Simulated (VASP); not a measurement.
Here is a VASP 6.6.1 calculation.

The input INCAR:

```
PREC = Accurate
ENCUT = 690
EDIFF = 1E-6
ISMEAR = -1
SIGMA = 0.1
LREAL = False
LASPH = True
NELM = 120
ALGO = Normal
ISIF = 2
LWAVE = False
LCHARG = False
GGA = PE
NBANDS = 32
GGA_COMPAT = False
```

The input KPOINTS:

```
Automatic mesh
0
Gamma
  11 11 15
```

The input POSCAR:

```
Co
1.0
    3.8567457553      0.0000000000      0.0000000000
   -1.9283728777      3.3400398000      0.0000000000
    0.0000000000      0.0000000000      2.3640229187
Co
3
Direct
    0.0000000000      0.0000000000      0.0000000000
    0.3333333333      0.6666666667      0.5000000000
    0.6666666667      0.3333333333      0.5000000000
```

Potentials or basis: VASP PAW PBE potentials, release 64 (Co_sv).

Launch:

```bash
$ cat potpaw_PBE.64/Co_sv/POTCAR > POTCAR
$ mpirun -np 1 vasp_std > vasp.out
```

What does it give for the band gap on the k mesh?

Zero (an odd number of electrons rules out a gap without spin polarisation).

Predict the pressure.

9.3 GPa.

Stress tensor (GPa, compression positive):
```
9.42 0.00 0.00
0.00 9.42 0.00
0.00 0.00 9.11
```

Caveat: the cell stands under pressure; the run has no spin polarisation. Spin polarisation is off, so any magnetic state and its effect on volume and gap are missing.

Timing: the PBE single point behind this (3 atoms in its input) needed 1.9 min of wall time on one MPI rank of Intel Xeon Platinum 8488C (Sapphire Rapids). The host was shared, so the time is rough.
